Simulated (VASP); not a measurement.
# Ga2TeS5 (P3m1) in VASP: further runs, part 2 of 2

VASP 6.6.1.

### 3 Single point, PBE

The input, INCAR:

```
  PREC = Accurate
  ENCUT = 500
  EDIFF = 1E-6
  ISMEAR = 0
  SIGMA = 0.15
  LREAL = F
  LASPH = T
  NELM = 120
  ALGO = Normal
  ISIF = 2
  LWAVE = F
  LCHARG = F
  GGA = PE
  NBANDS = 41
  GGA_COMPAT = F
```

The input, KPOINTS:

```
Automatic mesh
0
Gamma
  4 4 1
```

The input, POSCAR:

```
Ga2TeS5
1.0
    3.7205159518      0.0000000000      0.0000000000
   -1.8602579759      3.2220613295      0.0000000000
    0.0000000000      0.0000000000     15.9100813183
Ga Te S
2 1 5
Direct
    0.3333333333      0.6666666667      0.3068728689
    0.6666666667      0.3333333333      0.0720037119
    0.3333333333      0.6666666667      0.6888755713
    0.6666666667      0.3333333333      0.3704402734
    0.3333333333      0.6666666667      0.1669442284
    0.0000000000      0.0000000000      0.0016652440
    0.0000000000      0.0000000000      0.5882970040
    0.6666666667      0.3333333333      0.7889010981
```

Potentials or basis: VASP PAW PBE potentials, release 64 (Ga_d, Te, S).

Command:

```sh
> cat potpaw_PBE.64/Ga_d/POTCAR potpaw_PBE.64/Te/POTCAR potpaw_PBE.64/S/POTCAR > POTCAR
> mpirun -np 1 vasp_std > vasp.out
```

Run time: 52 s. Hardware: 1 thread of Intel Xeon 8481C, shared host; peak memory 0.29 GiB.

The run converged. Its results:

```yaml
Free_energy: -32.1091 eV
Pressure: 0.0 GPa
Largest_force: 0.051 eV/Å
Band_gap_on_the_k_mesh: 1.15 eV (least direct gap 1.56 eV)
```

Forces in eV/Å, atoms in the order of the input:
```
Ga   0.000  0.000  0.051
Ga   0.000  0.000 -0.011
Te   0.000  0.000  0.009
S    0.000  0.000 -0.044
S    0.000  0.000  0.000
S    0.000  0.000  0.004
S    0.000  0.000  0.038
S    0.000  0.000 -0.046
```

Stress tensor (GPa, compression positive):
```
-0.08  0.00  0.00
 0.00 -0.08  0.00
 0.00  0.00  0.08
```

Levels at points of the mesh, in eV from the valence-band top:
| k point | band 27 | band 28 | band 29 | band 30 | band 31 | band 32 | band 33 | band 34 | band 35 | band 36 |
| --- | --- | --- | --- | --- | --- | --- | --- | --- | --- | --- |
| (0.00, 0.00, 0.00) | -0.55 | -0.55 | -0.43 | -0.43 | -0.41 | 1.15 | 1.50 | 1.94 | 1.94 | 2.50 |
| (0.50, 0.00, 0.00) | -1.62 | -1.13 | -1.03 | -0.66 | -0.37 | 1.61 | 2.17 | 2.30 | 3.10 | 3.19 |

Caveat: the k points lie up to 0.49 Å⁻¹ apart; spin-orbit coupling is left out, which moves the levels of the heavy elements; this functional lacks dispersion, which binds layers or chains, so the pressure and a relaxed spacing across them are unreliable. A k mesh can miss the band edges.

### 4 Single point, PBE (23.57 Å³/atom)

This run uses another cell than the first one, of 23.57 Å³/atom.

The input, INCAR:

```
SYSTEM = Ga2TeS5
PREC     = Accurate       ! precision mode
ENCUT    = 500            ! plane-wave cutoff, eV
EDIFF    = 1E-6           ! SCF threshold, eV
ISMEAR   = 0              ! smearing method
SIGMA    = 0.02           ! smearing width, eV
LREAL    = .False.        ! projectors in reciprocal space
LASPH    = .True.         ! aspherical terms in the spheres
NELM     = 120            ! most SCF steps
ALGO     = Normal         ! electronic algorithm
ISIF     = 2              ! what is computed and relaxed
LWAVE    = .False.        ! write WAVECAR
LCHARG   = .True.         ! write CHGCAR
GGA      = PE             ! functional
LELF     = .True.         ! ELF
LVHAR    = .True.       
NBANDS   = 41             ! bands
GGA_COMPAT= .False.
```

The input, KPOINTS:

```
regular mesh
0
Gamma
  12 12 2
  0 0 0
```

The input, POSCAR:

```
Ga2TeS5
1.0
    3.7055085005      0.0000000000      0.0000000000
   -1.8527542503      3.2090644954      0.0000000000
    0.0000000000      0.0000000000     15.8581575848
Ga Te S
2 1 5
Direct
    0.3333333333      0.6666666667      0.3079953634
    0.6666666667      0.3333333333      0.0720596525
    0.3333333333      0.6666666667      0.6880924045
    0.6666666667      0.3333333333      0.3716743638
    0.3333333333      0.6666666667      0.1675486191
    0.0000000000      0.0000000000      0.0011490184
    0.0000000000      0.0000000000      0.5870818394
    0.6666666667      0.3333333333      0.7883987389
```

Command:

```sh
> cat potpaw_PBE.64/Ga_d/POTCAR potpaw_PBE.64/Te/POTCAR potpaw_PBE.64/S/POTCAR > POTCAR
> mpirun -np 1 vasp_std > vasp.out
```

Run time: 9.2 min. Hardware: 1 thread of Oxide Virtual Turin-like, shared host; peak memory 0.4 GiB.

The run converged. Its results:

- Free energy: -32.1982 eV
- Pressure: 0.4 GPa
- Largest force: 0.028 eV/Å
- Band gap on the k mesh: 0.75 eV (least direct gap 1.22 eV)

Forces in eV/Å, atoms in the order of the input:
```
Ga   0.000  0.000 -0.022
Ga   0.000  0.000 -0.008
Te   0.000  0.000  0.000
S    0.000  0.000  0.007
S    0.000  0.000  0.028
S    0.000  0.000 -0.005
S    0.000  0.000  0.023
S    0.000  0.000 -0.023
```

Levels at points of the mesh, in eV from the valence-band top:
```csv
k point,band 28,band 29,band 30,band 31,band 32,band 33,band 34,band 35
"(0.00, 0.00, 0.00)",-0.88,-0.76,-0.76,-0.72,0.85,1.19,1.60,1.60
"(0.50, 0.00, 0.00)",-1.50,-1.39,-1.03,-0.72,1.27,1.82,1.97,2.76
"(0.00, 0.00, 0.50)",-0.88,-0.76,-0.76,-0.47,0.75,1.24,1.60,1.60
"(0.50, 0.00, 0.50)",-1.52,-1.51,-0.92,-0.72,1.26,1.67,2.06,2.76
```

Caveat: spin-orbit coupling is left out, which moves the levels of the heavy elements; this functional lacks dispersion, which binds layers or chains, so the pressure and a relaxed spacing across them are unreliable.

### 5 Single point, PBE (24.32 Å³/atom)

This run uses another cell than the first one, of 24.32 Å³/atom.

The input, INCAR:

```
ALGO = Normal ; EDIFF = 1E-6
ENCUT = 500 ; GGA = PE
GGA_COMPAT = False ; ISIF = 2
ISMEAR = 0 ; LASPH = True
LCHARG = False ; LREAL = False
LWAVE = False ; NBANDS = 41
NELM = 120 ; PREC = Accurate
SIGMA = 0.02
```

The input, KPOINTS:

```
k-points
0
Gamma
  12 12 2
```

The input, POSCAR:

```
Ga2TeS5
1.0
    3.7107339468      0.0000000000      0.0000000000
   -1.8553669734      3.2135898646      0.0000000000
    0.0000000000      0.0000000000     16.3182132017
Ga Te S
2 1 5
Direct
    0.3333333333      0.6666666667      0.3044145857
    0.6666666667      0.3333333333      0.0748488189
    0.3333333333      0.6666666667      0.6883384881
    0.6666666667      0.3333333333      0.3663544859
    0.3333333333      0.6666666667      0.1679037777
    0.0000000000      0.0000000000      0.0060654301
    0.0000000000      0.0000000000      0.5902571508
    0.6666666667      0.3333333333      0.7858172629
```

Command:

```sh
> cat potpaw_PBE.64/Ga_d/POTCAR potpaw_PBE.64/Te/POTCAR potpaw_PBE.64/S/POTCAR > POTCAR
> mpirun -np 1 vasp_std > vasp.out
```

Run time: 6.9 min. Hardware: 1 thread of Oxide Virtual Turin-like, shared host; peak memory 0.41 GiB.

It converged, with:

| Quantity | Value |
| --- | --- |
| Free energy | -32.2087 eV |
| Pressure | 0.1 GPa |
| Largest force | 0.027 eV/Å |
| Band gap on the k mesh | 0.77 eV (least direct gap 1.31 eV) |

Forces in eV/Å, atoms in the order of the input:
```
Ga   0.000  0.000 -0.023
Ga   0.000  0.000 -0.007
Te   0.000  0.000  0.000
S    0.000  0.000  0.008
S    0.000  0.000  0.027
S    0.000  0.000 -0.005
S    0.000  0.000  0.023
S    0.000  0.000 -0.023
```

Levels at points of the mesh, in eV from the valence-band top:
```
           k point  band 28  band 29  band 30  band 31  band 32  band 33  band 34  band 35
(0.00, 0.00, 0.00)    -0.85    -0.73    -0.73    -0.72     0.84     1.16     1.62     1.62
(0.50, 0.00, 0.00)    -1.48    -1.36    -1.01    -0.69     1.30     1.83     1.96     2.78
(0.00, 0.00, 0.50)    -0.85    -0.73    -0.73    -0.54     0.77     1.20     1.62     1.62
(0.50, 0.00, 0.50)    -1.48    -1.44    -0.94    -0.69     1.29     1.73     2.03     2.78
```

Caveat: spin-orbit coupling is left out, which moves the levels of the heavy elements; this functional lacks dispersion, which binds layers or chains, so the pressure and a relaxed spacing across them are unreliable. A k mesh can miss the band edges.

### 6 Single point, PBE

This run uses another cell than the first one, of 25.08 Å³/atom.

The input, INCAR:

```
PREC = Accurate
ENCUT = 500
EDIFF = 1E-6
ISMEAR = 0
SIGMA = 0.02
LREAL = F
LASPH = T
NELM = 120
ALGO = Normal
ISIF = 2
LWAVE = F
LCHARG = F
GGA = PE
NBANDS = 41
GGA_COMPAT = F
```

The input, KPOINTS:

```
regular mesh
0
Gamma
  12 12 2
```

The input, POSCAR:

```
Ga2TeS5
1.0
    3.7135064917      0.0000000000      0.0000000000
   -1.8567532458      3.2159909589      0.0000000000
    0.0000000000      0.0000000000     16.7977892605
Ga Te S
2 1 5
Direct
    0.3333333333      0.6666666667      0.3008566084
    0.6666666667      0.3333333333      0.0776862138
    0.3333333333      0.6666666667      0.6885629507
    0.6666666667      0.3333333333      0.3610918798
    0.3333333333      0.6666666667      0.1682646086
    0.0000000000      0.0000000000      0.0109438256
    0.0000000000      0.0000000000      0.5933332392
    0.6666666667      0.3333333333      0.7832606739
```

Potentials or basis: VASP PAW PBE potentials, release 64 (Ga_d, Te, S).

Command:

```sh
> cat potpaw_PBE.64/Ga_d/POTCAR potpaw_PBE.64/Te/POTCAR potpaw_PBE.64/S/POTCAR > POTCAR
> mpirun -np 1 vasp_std > vasp.out
```

Wall time 7.4 min (1 thread of Oxide Virtual Turin-like, shared host); peak memory 0.43 GiB.

It converged, with:

```
Free energy            : -32.2112 eV
Pressure               : 0.0 GPa
Largest force          : 0.024 eV/Å
Band gap on the k mesh : 0.79 eV (least direct gap 1.38 eV)
```

Forces on the atoms (eV/Å):
```
Ga   0.000  0.000 -0.019
Ga   0.000  0.000 -0.008
Te   0.000  0.000 -0.002
S    0.000  0.000  0.007
S    0.000  0.000  0.024
S    0.000  0.000 -0.003
S    0.000  0.000  0.023
S    0.000  0.000 -0.022
```

Levels at points of the mesh, in eV from the valence-band top:
| k point | band 29 | band 30 | band 31 | band 32 | band 33 | band 34 |
| --- | --- | --- | --- | --- | --- | --- |
| (0.00, 0.00, 0.00) | -0.72 | -0.71 | -0.71 | 0.84 | 1.14 | 1.63 |
| (0.50, 0.00, 0.00) | -1.35 | -1.00 | -0.67 | 1.31 | 1.84 | 1.96 |
| (0.00, 0.00, 0.50) | -0.71 | -0.71 | -0.59 | 0.79 | 1.17 | 1.63 |
| (0.50, 0.00, 0.50) | -1.39 | -0.96 | -0.67 | 1.31 | 1.77 | 2.01 |

Caveat: spin-orbit coupling is left out, which moves the levels of the heavy elements; this functional lacks dispersion, which binds layers or chains, so the pressure and a relaxed spacing across them are unreliable. A k mesh can miss the band edges.

### 7 The runs side by side

```tsv
cell	k mesh	smearing	gap on the mesh (eV)	pressure (GPa)	largest force (eV/Å)
a = 3.721, b = 3.721, c = 15.910 Å, angles 90.0, 90.0, 120.0°, 8 atoms, atomic positions A	6 × 6 × 1	gaussian 0.1 eV	0.90	-0.1	0.06
a = 3.721, b = 3.721, c = 15.910 Å, angles 90.0, 90.0, 120.0°, 8 atoms, atomic positions A	4 × 4 × 1	gaussian 0.15 eV	1.15	0.0	0.05
a = 3.706, b = 3.706, c = 15.858 Å, angles 90.0, 90.0, 120.0°, 8 atoms, atomic positions B	12 × 12 × 2	gaussian 0.02 eV	0.75	0.4	0.03
a = 3.711, b = 3.711, c = 16.318 Å, angles 90.0, 90.0, 120.0°, 8 atoms, atomic positions C	12 × 12 × 2	gaussian 0.02 eV	0.77	0.1	0.03
a = 3.714, b = 3.714, c = 16.798 Å, angles 90.0, 90.0, 120.0°, 8 atoms, atomic positions D	12 × 12 × 2	gaussian 0.02 eV	0.79	0.0	0.02
```

Alike in all rows: task single point; level PBE; potentials or basis VASP PAW PBE potentials, release 64 (Ga_d, Te, S); no spin polarisation; cutoff (eV) 500.

Caveats: some runs use coarse meshes; spin-orbit coupling is left out, which moves the levels of the heavy elements; this functional lacks dispersion, which binds layers or chains, so the pressure and a relaxed spacing across them are unreliable.

Absolute energies hang on the potentials; compare differences alone.
